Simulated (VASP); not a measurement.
A run of VASP 6.6.1:

INCAR

```
PREC = Accurate
ENCUT = 520
EDIFF = 1E-7
ISMEAR = 0
SIGMA = 0.1
LREAL = False
LASPH = True
NELM = 100
ALGO = Fast
ISIF = 2
LWAVE = False
LCHARG = False
GGA = PE
NBANDS = 55
```

KPOINTS

```
regular mesh
0
Gamma
  6 6 2
```

POSCAR

```
BW3
1.0
    3.0168450804     -0.0000000030      0.0000000000
   -1.5084225376      2.6126644804      0.0000000000
    0.0000000000      0.0000000000     14.1715099015
B W
2 6
Direct
    0.0000000000      0.0000000000      0.0000000000
    0.0000000000      0.0000000000      0.5000000000
    0.3333333333      0.6666666667      0.0901861564
    0.6666666667      0.3333333333      0.5901861564
    0.3333333333      0.6666666667      0.4098138436
    0.6666666667      0.3333333333      0.9098138436
    0.3333333333      0.6666666667      0.7500000000
    0.6666666667      0.3333333333      0.2500000000
```

Potentials or basis: VASP PAW PBE potentials, release 64 (B, W_sv).

Command:

```console
$ cat potpaw_PBE.64/B/POTCAR potpaw_PBE.64/W_sv/POTCAR > POTCAR
$ mpirun -np 1 vasp_std > vasp.out
```

Hardware: 1 thread of Intel Xeon 8481C, with other jobs on the host.

Estimate the wall time of this run.

Wall time 2.4 min on 1 thread of Intel Xeon 8481C, with other jobs on the host, peak memory 0.27 GiB. Counts: scf iterations 20, k points 14.
